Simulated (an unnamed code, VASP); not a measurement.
# Two plane-wave programs on HgTe

```
Hg Te
1.0
     1.70566    4.26416    4.26416
     4.26416    1.70566    4.26416
     4.26416    4.26416    1.70566
Hg Te
1 1
Direct
  0.00000 0.00000 0.00000
  0.75000 0.75000 0.75000
```

Alike in both runs: task single point; functional PBEsol; k mesh 14 × 14 × 14; occupations gaussian, width 0.15 eV; no spin polarisation.

```csv
,VASP,unnamed code
version,VASP 6.6.1,unnamed code
potentials or method,"VASP PAW PBE potentials, release 64 (Hg, Te), cutoff 520 eV","scalar-relativistic, plane waves, PAW"
valence electrons in the cell,18,36
```

```tsv
	VASP	unnamed code	unnamed code less VASP
gap on the k mesh at the Fermi level (eV)	none	none	-
pressure (GPa)	17.0	16.5	-0.47
traceless stress, the component that is largest in VASP (GPa)	-3.44	-3.37	+0.065
rms of the force components (eV/Å)	2.091	2.029	-0.0619
```

VASP's potentials were made for PBE, not for PBEsol. Atom by atom the forces differ by 0.062 eV/Å (rms over components). A gap of «none» marks a metal or a gap that the smearing closes. VASP's potentials hold 18 valence electrons a cell and the unnamed code's 36, so a difference there can come from the potentials and not from the codes.

Spin-orbit coupling is off throughout.

Cost of the runs:

|  | VASP | unnamed code |
| --- | --- | --- |
| wall time | not given | 28 s |
| run on | 1 core | 1 thread |
| processor | Intel Xeon Platinum 8488C (Sapphire Rapids) | Intel Xeon at 2.7 GHz |
| launch command | `mpirun -np 1 vasp_std > vasp.out` | `dft run input.yaml --threads 1 --pin off --max-ram 2560MiB --backend cpu --events-out ev --progress --plain --runs-dir out` |

Each time is that of a single run on a host shared with other jobs, which can slow it. A run may also have computed things that aren't shown. The unnamed code was a development build.
